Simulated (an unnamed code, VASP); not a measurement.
**BaTlBr3 in VASP and in the unnamed code**

File POSCAR:

```
BaTlBr3
1.0
    6.2293863489      0.0311469317      0.0000000000
    0.0311469317      6.2293863489      0.0000000000
    0.0000000000      0.0000000000      6.2293863489
Tl Ba Br
1 1 3
Direct
    0.0000000000      0.0000000000      0.0000000000
    0.5000000000      0.5000000000      0.5000000000
    0.5000000000      0.5000000000      0.0000000000
    0.5000000000      0.0000000000      0.5000000000
    0.0000000000      0.5000000000      0.5000000000
```

The input INCAR.step1:

```
PREC = Accurate
ENCUT = 520
EDIFF = 1E-5
ISMEAR = 0
SIGMA = 0.01
LREAL = F
LASPH = T
NELM = 60
ALGO = Normal
ISIF = 2
LWAVE = T
LCHARG = F
NBANDS = 30
GGA = PE
```

INCAR.step2

```
PREC = Accurate
ENCUT = 520
EDIFF = 1E-6
ISMEAR = 0
SIGMA = 0.01
LREAL = F
LASPH = T
NELM = 60
ALGO = Normal
ISIF = 2
LWAVE = F
LCHARG = F
GGA = PE
LHFCALC = T
HFSCREEN = 0.2079
PRECFOCK = Fast
NBANDS = 30
ISTART = 1
```

Contents of KPOINTS:

```
regular mesh
0
Gamma
  2 2 2
```

Input for the unnamed code:

```yaml
crystal:
  lattice:
    - [6.2293863489, 0.0311469317, 0.0]
    - [0.0311469317, 6.2293863489, 0.0]
    - [0.0, 0.0, 6.2293863489]
  atoms:
    - { symbol: Tl, position: [0.0, 0.0, 0.0] }
    - { symbol: Ba, position: [0.5, 0.5, 0.5] }
    - { symbol: Br, position: [0.5, 0.5, 0.0] }
    - { symbol: Br, position: [0.5, 0.0, 0.5] }
    - { symbol: Br, position: [0.0, 0.5, 0.5] }
kpoints:
  mp_grid: { grid: [2, 2, 2] }
  band_path:
    path:
      - [0.0, 0.0, 0.0]
      - [0.0, 0.5, 0.0]
      - [0.5, 0.5, 0.0]
      - [0.5, 0.5, 0.5]
      - [0.0, 0.0, 0.5]
    npoints: 1
hamiltonian:
  xc: hse06
scf:
  occupations: { method: fixed }
  n_extra_bands: 5
output:
  forces: true
  stress: true
  eigenvalues: true
  write_density: true
  write_potential: true
  elf: true
  volumetric_format: npy
```

Change from the starting cell: shear_xy strain +1.0%.

Alike in both runs: task single point; functional HSE06; k mesh 2 × 2 × 2; no spin polarisation.

|  | VASP | unnamed code |
| --- | --- | --- |
| version | VASP 6.6.1 | unnamed code |
| potentials or method | VASP PAW PBE potentials, release 64 (Tl_d, Ba_sv, Br) | plane waves, PAW |
| plane-wave cutoff (eV) | 520 | 420 |
| occupations | gaussian, width 0.01 eV | fixed |
| valence electrons in the cell | 44 | 44 |

|  | VASP | unnamed code | unnamed code less VASP |
| --- | --- | --- | --- |
| gap on the k mesh at the Fermi level (eV) | 4.05 | 4.04 | -0.006 |
| pressure (GPa) | 0.7 | 0.4 | -0.21 |

The unnamed code's warnings: stress exchange threshold loose, stress scf threshold loose.

The k mesh is coarse, so the values compare programs but aren't converged. Neither program's run includes spin-orbit coupling.

Time and hardware:

- unnamed code: 42 s of wall time on 4 threads of an Arm Neoverse V1, started by `dft run input.yaml --threads 4 --pin off --max-ram 4608MiB --backend cpu --events-out ev --progress --plain --runs-dir out`.

Each run was timed once on a shared host, so it is rough. A run may also have computed things that aren't shown. The unnamed code was a development build. These times show the scale of the cost.
